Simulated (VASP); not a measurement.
# Al15GaN16 (a cell with a defect) in VASP: a series of runs

The runs below take Al15GaN16 (a cell with a defect) through relaxation of the atoms, with PBE.

Program: VASP 6.6.1. These are calculated values, not measurements. Logs are shortened: lines on timing, memory, paths and dates and some standing lists are left out, and cuts for length are marked.

### 1 The cell of the first run

The cell holds a defect, 32 atoms: a = 6.260 Å, b = 6.260 Å, c = 10.035 Å, α = 90.00°, β = 90.00°, γ = 120.00°.

### 2 Relaxation of the atoms, PBE, collinear spin

INCAR

```
PREC     = Accurate       # precision mode
ENCUT    = 520            # plane-wave cutoff, eV
EDIFF    = 1E-6           # SCF threshold, eV
ISMEAR   = 0              # smearing method
SIGMA    = 0.01           # smearing width, eV
LREAL    = Auto         
LASPH    = True           # aspherical terms in the spheres
NELM     = 150            # most SCF steps
ALGO     = Normal         # electronic algorithm
ISIF     = 2              # what is computed and relaxed
LWAVE    = False          # write WAVECAR
LCHARG   = False          # write CHGCAR
ISPIN    = 2              # spin polarisation
MAGMOM   = 0 0 0.01 0.01 0 0.01 0 0.01 0 0.01 0 0 0.01 0 0.01 0.01 0.01 0 0 0 0 0 0 0 0 0 0 0 0 0 0 0 # initial moments
LORBIT   = 11             # projections on sites
NUPDOWN  = 1.0            # fixed moment
GGA      = PE             # functional
IBRION   = 2              # ionic algorithm
NSW      = 100            # ionic steps
EDIFFG   = -0.03          # ionic threshold
NELECT   = 139.0
```

KPOINTS

```
Automatic mesh
0
Gamma
  1 1 1
  0.25 0.25 0.25
```

POSCAR

```
Al15GaN16
1.0
    6.2595139100      0.0000000600      0.0000000000
   -3.1297570100      5.4208980300      0.0000000000
    0.0000000000      0.0000000000     10.0348065900
Al Ga N
15 1 16
Direct
    0.3333333300      0.1666666700      0.2496176900
    0.3333333300      0.1666666700      0.7496176900
    0.1666666700      0.3333333300      0.9996176900
    0.3333333300      0.6666666700      0.2496176900
    0.1666666700      0.8333333300      0.4996176900
    0.3333333300      0.6666666700      0.7496176900
    0.1666666700      0.8333333300      0.9996176900
    0.8333333300      0.1666666700      0.2496176900
    0.6666666700      0.3333333300      0.4996176900
    0.8333333300      0.1666666700      0.7496176900
    0.6666666700      0.3333333300      0.9996176900
    0.8333333300      0.6666666700      0.2496176900
    0.6666666700      0.8333333300      0.4996176900
    0.8333333300      0.6666666700      0.7496176900
    0.6666666700      0.8333333300      0.9996176900
    0.1666666700      0.3333333300      0.4996176900
    0.3333333300      0.1666666700      0.4403823100
    0.1666666700      0.3333333300      0.1903823100
    0.3333333300      0.1666666700      0.9403823100
    0.1666666700      0.3333333300      0.6903823100
    0.3333333300      0.6666666700      0.4403823100
    0.1666666700      0.8333333300      0.1903823100
    0.3333333300      0.6666666700      0.9403823100
    0.1666666700      0.8333333300      0.6903823100
    0.8333333300      0.1666666700      0.4403823100
    0.6666666700      0.3333333300      0.1903823100
    0.8333333300      0.1666666700      0.9403823100
    0.6666666700      0.3333333300      0.6903823100
    0.8333333300      0.6666666700      0.4403823100
    0.6666666700      0.8333333300      0.1903823100
    0.8333333300      0.6666666700      0.9403823100
    0.6666666700      0.8333333300      0.6903823100
```

Potentials or basis: VASP PAW PBE potentials, release 64 (Al, Ga_d, N).

Launch:

```bash
cat potpaw_PBE.64/Al/POTCAR potpaw_PBE.64/Ga_d/POTCAR potpaw_PBE.64/N/POTCAR > POTCAR
mpirun -np 2 vasp_std > vasp.out
```

OUTCAR:

```text
PREC = Accurate
   ENCUT = 520
   EDIFF = 1E-6
   ISMEAR = 0
   LREAL = Auto
   LASPH = True
   NELM = 150
   ISIF = 2
   ISPIN = 2
   LORBIT = 11
   NUPDOWN = 1.0
   GGA = PE
   IBRION = 2
   NSW = 100
   EDIFFG = -0.03
   NELECT = 139.0

 ion  position               nearest neighbor table
   1  0.333  0.167  0.250-  18 1.90  26 1.90  22 1.90  17 1.91   3 3.09  16 3.09  11 3.09   9 3.09
                             7 3.09   5 3.09  12 3.13  12 3.13   8 3.13   8 3.13   4 3.13   4 3.13
   2  0.333  0.167  0.750-  20 1.90  28 1.90  24 1.90  19 1.91   3 3.09  16 3.09  11 3.09   9 3.09
                             7 3.09   5 3.09  14 3.13  14 3.13  10 3.13  10 3.13   6 3.13   6 3.13
   3  0.167  0.333  1.000-  19 1.90  27 1.90  23 1.90  18 1.91   1 3.09   2 3.09   8 3.09  10 3.09
                             4 3.09   6 3.09  15 3.13  15 3.13  11 3.13  11 3.13   7 3.13   7 3.13
   4  0.333  0.667  0.250-  22 1.90  30 1.90  18 1.90  21 1.91   5 3.09   7 3.09  13 3.09  15 3.09
                             3 3.09  16 3.09   8 3.13   8 3.13  12 3.13  12 3.13   1 3.13   1 3.13
   5  0.167  0.833  0.500-  21 1.90  29 1.90  17 1.90  24 1.91   4 3.09   6 3.09  12 3.09  14 3.09
                             1 3.09   2 3.09   9 3.13   9 3.13  13 3.13  13 3.13  16 3.13  16 3.13
   6  0.333  0.667  0.750-  24 1.90  32 1.90  20 1.90  23 1.91   5 3.09   7 3.09  13 3.09  15 3.09
                             3 3.09  16 3.09  10 3.13  10 3.13  14 3.13  14 3.13   2 3.13   2 3.13
   7  0.167  0.833  1.000-  23 1.90  31 1.90  19 1.90  22 1.91   4 3.09   6 3.09  12 3.09  14 3.09
                             1 3.09   2 3.09  11 3.13  11 3.13  15 3.13  15 3.13   3 3.13   3 3.13
   8  0.833  0.167  0.250-  26 1.90  18 1.90  30 1.90  25 1.91   9 3.09  11 3.09   3 3.09  16 3.09
                            15 3.09  13 3.09   4 3.13   4 3.13   1 3.13   1 3.13  12 3.13  12 3.13
   9  0.667  0.333  0.500-  25 1.90  17 1.90  29 1.90  28 1.91   8 3.09  10 3.09   1 3.09   2 3.09
[... 17 lines left out ...]
  19  0.333  0.167  0.940-   3 1.90  11 1.90   7 1.90   2 1.91
  20  0.167  0.333  0.690-   2 1.90  10 1.90   6 1.90  16 1.91
  21  0.333  0.667  0.440-   5 1.90  13 1.90  16 1.90   4 1.91
  22  0.167  0.833  0.190-   4 1.90  12 1.90   1 1.90   7 1.91
[... 8 lines left out ...]
  31  0.833  0.667  0.940-  15 1.90   7 1.90  11 1.90  14 1.91
  32  0.667  0.833  0.690-  14 1.90   6 1.90  10 1.90  13 1.91

  LATTYP: Found a hexagonal cell.
 ALAT       =     6.2595139100
 C/A-ratio  =     1.6031287308

  Lattice vectors:

 A1 = (   6.2595139100,   0.0000000600,   0.0000000000)
 A2 = (  -3.1297570100,   5.4208980300,   0.0000000000)
 A3 = (   0.0000000000,   0.0000000000,  10.0348065900)

Analysis of symmetry for initial positions (statically):
=====================================================================
 Subroutine PRICEL returns:
 Original cell was already a primitive cell.

 Routine SETGRP: Setting up the symmetry group for a
 hexagonal supercell.

 Subroutine GETGRP returns: Found  6 space group operations
 (whereof  2 operations were pure point group operations)
 out of a pool of 24 trial point group operations.

The static configuration has the point symmetry C_1h.
 The point group associated with its full space group is C_3v.

Analysis of symmetry for dynamics (positions and initial velocities):
=====================================================================
 Subroutine PRICEL returns:
 Original cell was already a primitive cell.

 Routine SETGRP: Setting up the symmetry group for a
 hexagonal supercell.

 Subroutine GETGRP returns: Found  6 space group operations
 (whereof  2 operations were pure point group operations)
 out of a pool of 24 trial point group operations.

The dynamic configuration has the point symmetry C_1h.
 The point group associated with its full space group is C_3v.

Analysis of structural, dynamic, and magnetic symmetry:
=====================================================================
 Subroutine PRICEL returns:
 Original cell was already a primitive cell.

[... 51 lines left out ...]
  --------------------------------------------------------------------------------------
  -------------------------------------------------------------------------------------
  Total        6.9304243      6.9304072     21.9208442     -0.0000148     -0.0000048      0.0000084
  in kB       32.6099062     32.6098260    103.1447202     -0.0000694     -0.0000226      0.0000394
  external PRESSURE =      56.1214841 kB  Pullay stress =       0.0000000 kB
[... 179 lines left out ...]
  FREE ENERGIE OF THE ION-ELECTRON SYSTEM (eV)
  ---------------------------------------------------
  free  energy   TOTEN  =      -227.4304711822 eV

  energy  without entropy=     -227.4304711822  energy(sigma->0) =     -227.43047118

[... ionic steps 4 to 7 ...]

--------------------------------------- Ionic step        8  -------------------------------------------

 number of electron     139.0000006 magnetization       1.0000000

------------------------ aborting loop because EDIFF is reached ----------------------------------------
[... 127 lines left out ...]
--------------------------------------- Ionic step       10  -------------------------------------------

 number of electron     139.0000006 magnetization       1.0000000

 Free energy of the ion-electron system (eV)
  ---------------------------------------------------
  ext. energy  EPLUGINS =         0.00000000
  ---------------------------------------------------
  free energy    TOTEN  =      -227.44372457 eV

  energy without entropy =     -227.44372457  energy(sigma->0) =     -227.44372457

 E-fermi :   5.5717     XC(G=0): -10.9883

 val. band max:       11.0207063160   @ k =   0.2500   0.2500   0.2500
 cond. band min:      11.3559376159   @ k =   0.2500   0.5000   0.2500
 fundamental gap:      0.3352312998
 Fermi energy:        11.1390114089

 spin component 1

 k-point     1 :       0.2500    0.2500    0.2500
  band No.  band energies     occupation
      1      -8.7150      1.00000
      2      -8.3413      1.00000
      3      -8.1613      1.00000
      4      -8.1000      1.00000
      5      -7.8948      1.00000
      6      -7.8060      1.00000
[... 241 lines left out ...]
     80      12.7053      0.00000
     81      12.7831      0.00000
 Fermi energy:         5.5717018691

 spin component 2

 k-point     1 :       0.2500    0.2500    0.2500
  band No.  band energies     occupation
      1      -8.6931      1.00000
      2      -8.3246      1.00000
      3      -8.1463      1.00000
      4      -8.0852      1.00000
      5      -7.8852      1.00000
      6      -7.7941      1.00000
[... 241 lines left out ...]
     80      12.9474      0.00000
     81      13.0146      0.00000
 [bands above 81 left out]

------------------------ aborting loop because EDIFF is reached ----------------------------------------

  FORCE on cell =-STRESS in cart. coord.  units (eV):
  Direction    XX          YY          ZZ          XY          YZ          ZX
  --------------------------------------------------------------------------------------
  -------------------------------------------------------------------------------------
  Total        5.1547946      5.1547729     25.7883472     -0.0000188     -0.0000011      0.0000020
  in kB       24.2549894     24.2548873    121.3425830     -0.0000884     -0.0000053      0.0000092
  external PRESSURE =      56.6174866 kB  Pullay stress =       0.0000000 kB
[... 47 lines left out ...]
  FREE ENERGIE OF THE ION-ELECTRON SYSTEM (eV)
  ---------------------------------------------------
  free  energy   TOTEN  =      -227.4437245653 eV

  energy  without entropy=     -227.4437245653  energy(sigma->0) =     -227.44372457

 reached required accuracy - stopping structural energy minimisation

 total charge

# of ion       s       p       d       tot
------------------------------------------
    1        0.374   0.436   0.000   0.810
    2        0.374   0.438   0.000   0.812
    3        0.373   0.435   0.000   0.808
    4        0.374   0.436   0.000   0.810
    5        0.375   0.440   0.000   0.816
    6        0.374   0.438   0.000   0.812
[... 24 lines left out ...]
   31        1.230   2.616   0.000   3.846
   32        1.230   2.613   0.000   3.844
--------------------------------------------------
tot         26.100  49.223  10.183  85.506

 magnetization (x)

# of ion       s       p       d       tot
------------------------------------------
    1        0.001   0.007   0.000   0.008
    2        0.001   0.007   0.000   0.008
    3        0.001   0.009   0.000   0.009
    4        0.001   0.007   0.000   0.008
    5        0.001   0.006   0.000   0.007
    6        0.001   0.007   0.000   0.008
[... 24 lines left out ...]
   31       -0.000  -0.004   0.000  -0.004
   32        0.000  -0.005   0.000  -0.004
--------------------------------------------------
tot          0.014   0.037   0.007   0.058
```

It took 8.2 min on 2 MPI ranks of Intel Xeon 6975P-C (Granite Rapids), shared host; peak memory 0.42 GiB.

Results:

| Property | Result |
| --- | --- |
| Free energy | -227.4437 eV |
| Energy gained by relaxing | 4.9 meV/atom |
| Ionic steps | 10 |
| Largest force after relaxing | 0.013 eV/Å |
| Net moment | 1.00 μB per cell |
| Site moments | Al +0.01; Ga +0.03; N -0.00, -0.01 (each value once) μB |
| Valence electrons inside the program's atomic spheres | Al 0.81, 0.82 (each value once); Ga 11.88; N 3.83, 3.84, 3.85, 3.82 (each value once) |

Forces in eV/Å, atoms in the order of the input:
```
Al   0.003 -0.001  0.006
Al   0.003 -0.002 -0.001
Al   0.000  0.000 -0.002
Al   0.000  0.003  0.006
Al   0.005  0.003  0.000
Al   0.000  0.003 -0.001
Al  -0.002 -0.001 -0.010
Al  -0.003 -0.001  0.006
Al   0.000 -0.006  0.000
Al  -0.003 -0.002 -0.001
Al   0.000  0.002 -0.010
Al   0.000  0.000 -0.010
Al  -0.005  0.003  0.000
Al   0.000  0.000 -0.001
Al   0.002 -0.001 -0.010
Ga   0.000  0.000  0.003
N    0.003 -0.001  0.005
N    0.000  0.000  0.008
N    0.001 -0.001  0.000
N    0.000  0.000  0.005
N    0.000  0.003  0.005
N   -0.001 -0.001  0.013
N    0.000  0.001  0.000
N   -0.002 -0.001 -0.012
N   -0.003 -0.001  0.005
N    0.000  0.001  0.013
N   -0.001 -0.001  0.000
N    0.000  0.003 -0.012
N    0.000  0.000  0.005
N    0.001 -0.001  0.013
N    0.000  0.000 -0.011
N    0.002 -0.001 -0.012
```

The path:
```
step  energy change (eV)  largest force (eV/Å)  pressure (GPa)
   1              0.0000                1.1809            5.61
   2             -0.1413                0.1963            5.66
   3             -0.1446                0.1523            5.64
   4             -0.1531                0.1131            5.64
   5             -0.1535                0.1098            5.63
   6             -0.1564                0.0727            5.64
   7             -0.1567                0.0914            5.65
   8             -0.1576                0.0485            5.66
   9             -0.1576                0.0500            5.66
  10             -0.1579                0.0128            5.66
```

Final structure:
```cif
data_structure
_symmetry_space_group_name_H-M 'P 1'
_symmetry_Int_Tables_number 1
_cell_length_a 6.2595
_cell_length_b 6.2595
_cell_length_c 10.0348
_cell_angle_alpha 90.000
_cell_angle_beta 90.000
_cell_angle_gamma 120.000
_cell_volume 340.50
loop_
_atom_site_label
_atom_site_type_symbol
_atom_site_fract_x
_atom_site_fract_y
_atom_site_fract_z
_atom_site_occupancy
Al1 Al 0.33414 0.16586 0.24957 1
Al2 Al 0.33442 0.16558 0.75204 1
Al3 Al 0.16667 0.33333 0.00128 1
Al4 Al 0.33414 0.66827 0.24957 1
Al5 Al 0.16553 0.83276 0.50027 1
Al6 Al 0.33442 0.66885 0.75204 1
Al7 Al 0.16589 0.83294 0.00034 1
Al8 Al 0.83173 0.16586 0.24957 1
Al9 Al 0.66724 0.33447 0.50027 1
Al10 Al 0.83115 0.16558 0.75204 1
Al11 Al 0.66706 0.33411 0.00034 1
Al12 Al 0.83333 0.66667 0.24963 1
Al13 Al 0.66724 0.83276 0.50027 1
Al14 Al 0.83333 0.66667 0.74970 1
Al15 Al 0.66706 0.83294 0.00034 1
Ga1 Ga 0.16667 0.33333 0.50222 1
N1 N 0.33742 0.16258 0.43784 1
N2 N 0.16667 0.33333 0.19027 1
N3 N 0.33355 0.16645 0.94039 1
N4 N 0.16667 0.33333 0.69658 1
N5 N 0.33742 0.67484 0.43784 1
N6 N 0.16579 0.83289 0.18833 1
N7 N 0.33355 0.66710 0.94039 1
N8 N 0.16653 0.83326 0.68917 1
N9 N 0.82516 0.16258 0.43784 1
N10 N 0.66711 0.33421 0.18833 1
N11 N 0.83290 0.16645 0.94039 1
N12 N 0.66674 0.33347 0.68917 1
N13 N 0.83333 0.66667 0.43834 1
N14 N 0.66711 0.83289 0.18833 1
N15 N 0.83333 0.66667 0.93812 1
N16 N 0.66674 0.83326 0.68917 1
```

Caveat: the k points lie up to 0.58 Å⁻¹ apart; the cell carries a net charge on a neutralising background, which shifts energy and pressure; the cell is charged against a uniform background, so pressure and absolute levels hang on convention; the total moment is fixed, so each spin has its own Fermi level and the state may be an excited one.

### 3 Relaxation of the atoms, PBE, collinear spin

INCAR

```
  PREC = Accurate
  ENCUT = 520
  EDIFF = 1E-7
  ISMEAR = 0
  SIGMA = 0.01
  LREAL = Auto
  LASPH = True
  NELM = 150
  ALGO = Normal
  ISIF = 2
  LWAVE = False
  LCHARG = False
  ISPIN = 2
  MAGMOM = 0 0 0 0 0 0 0 0 0 0 0 0 0 0 0 0.01 0.07 0.04 0.05 0.1 0.07 0.05 0.04 0.04 0.04 0.06 0.07 0.04 0.04 0.05 0.05 0.03
  LORBIT = 11
  NUPDOWN = 1.0
  GGA = PE
  IBRION = 2
  NSW = 100
  EDIFFG = -0.03
  NELECT = 137.0
```

KPOINTS is that of step 2.

POSCAR is that of step 2.

Potentials or basis: VASP PAW PBE potentials, release 64 (Al, Ga_d, N).

Launch:

```bash
cat potpaw_PBE.64/Al/POTCAR potpaw_PBE.64/Ga_d/POTCAR potpaw_PBE.64/N/POTCAR > POTCAR
mpirun -np 2 vasp_std > vasp.out
```

Run time: 11 min. Hardware: 2 MPI ranks of Intel Xeon 6975P-C (Granite Rapids), shared host; peak memory 0.46 GiB.

Results (log left out):

```
Free energy                                           : -244.1717 eV
Energy gained by relaxing                             : 3.2 meV/atom
Ionic steps                                           : 6
Largest force after relaxing                          : 0.024 eV/Å
Net moment                                            : 1.00 μB per cell
Site moments                                          : Al +0.00, -0.00 (each value once); Ga +0.01; N +0.05, +0.03, +0.09, +0.04 (each value once) μB
Valence electrons inside the program's atomic spheres : Al 0.80, 0.79 (each value once); Ga 11.85; N 3.81, 3.83, 3.79 (each value once)
```

Forces in eV/Å, atoms in the order of the input:
```
Al  -0.002  0.001 -0.015
Al  -0.010  0.006  0.015
Al   0.000  0.000 -0.010
Al   0.000 -0.002 -0.015
Al   0.005  0.003  0.007
Al   0.000 -0.011  0.015
Al  -0.002 -0.001 -0.010
Al   0.002  0.001 -0.015
Al   0.000 -0.006  0.007
Al   0.010  0.006  0.015
Al   0.000  0.003 -0.010
Al   0.000  0.000 -0.006
Al  -0.005  0.003  0.007
Al   0.000  0.000 -0.003
Al   0.002 -0.001 -0.010
Ga   0.000  0.000  0.024
N    0.003 -0.002 -0.019
N    0.000  0.000 -0.008
N   -0.008  0.004  0.012
N    0.000  0.000 -0.012
N    0.000  0.004 -0.019
N   -0.002 -0.001  0.009
N    0.000 -0.009  0.012
N    0.003  0.002  0.007
N   -0.003 -0.002 -0.019
N    0.000  0.003  0.009
N    0.008  0.004  0.012
N    0.000 -0.003  0.007
N    0.000  0.000  0.004
N    0.002 -0.001  0.009
N    0.000  0.000 -0.005
N   -0.003  0.002  0.007
```

The path:
| step | energy change (eV) | largest force (eV/Å) | pressure (GPa) |
| --- | --- | --- | --- |
| 1 | 0.0000 | 1.1385 | -3.76 |
| 2 | -0.0939 | 0.1722 | -3.83 |
| 3 | -0.0950 | 0.1527 | -3.83 |
| 4 | -0.1006 | 0.0502 | -3.83 |
| 5 | -0.1009 | 0.0500 | -3.84 |
| 6 | -0.1018 | 0.0245 | -3.84 |

Final structure:
```
CELL_PARAMETERS angstrom
6.25951 0.00000 0.00000
-3.12976 5.42090 0.00000
0.00000 0.00000 10.03481
ATOMIC_POSITIONS crystal
Al 0.33353 0.16647 0.24823
Al 0.33450 0.16550 0.75032
Al 0.16667 0.33333 0.99964
Al 0.33353 0.66706 0.24823
Al 0.16559 0.83280 0.50001
Al 0.33450 0.66899 0.75032
Al 0.16616 0.83308 0.99945
Al 0.83294 0.16647 0.24823
Al 0.66720 0.33441 0.50001
Al 0.83101 0.16550 0.75032
Al 0.66692 0.33384 0.99945
Al 0.83333 0.66667 0.24945
Al 0.66720 0.83280 0.50001
Al 0.83333 0.66667 0.74983
Al 0.66692 0.83308 0.99945
Ga 0.16667 0.33333 0.49802
N 0.33708 0.16292 0.43917
N 0.16667 0.33333 0.19044
N 0.33345 0.16655 0.94090
N 0.16667 0.33333 0.69638
N 0.33708 0.67416 0.43917
N 0.16627 0.83313 0.18996
N 0.33345 0.66690 0.94090
N 0.16660 0.83330 0.69049
N 0.82584 0.16292 0.43917
N 0.66687 0.33373 0.18996
N 0.83310 0.16655 0.94090
N 0.66670 0.33340 0.69049
N 0.83333 0.66667 0.44027
N 0.66687 0.83313 0.18996
N 0.83333 0.66667 0.94039
N 0.66670 0.83330 0.69049
```

Caveat: the k points lie up to 0.58 Å⁻¹ apart; the cell carries a net charge on a neutralising background, which shifts energy and pressure; the cell is charged against a uniform background, so pressure and absolute levels hang on convention; the total moment is fixed, so each spin has its own Fermi level and the state may be an excited one.
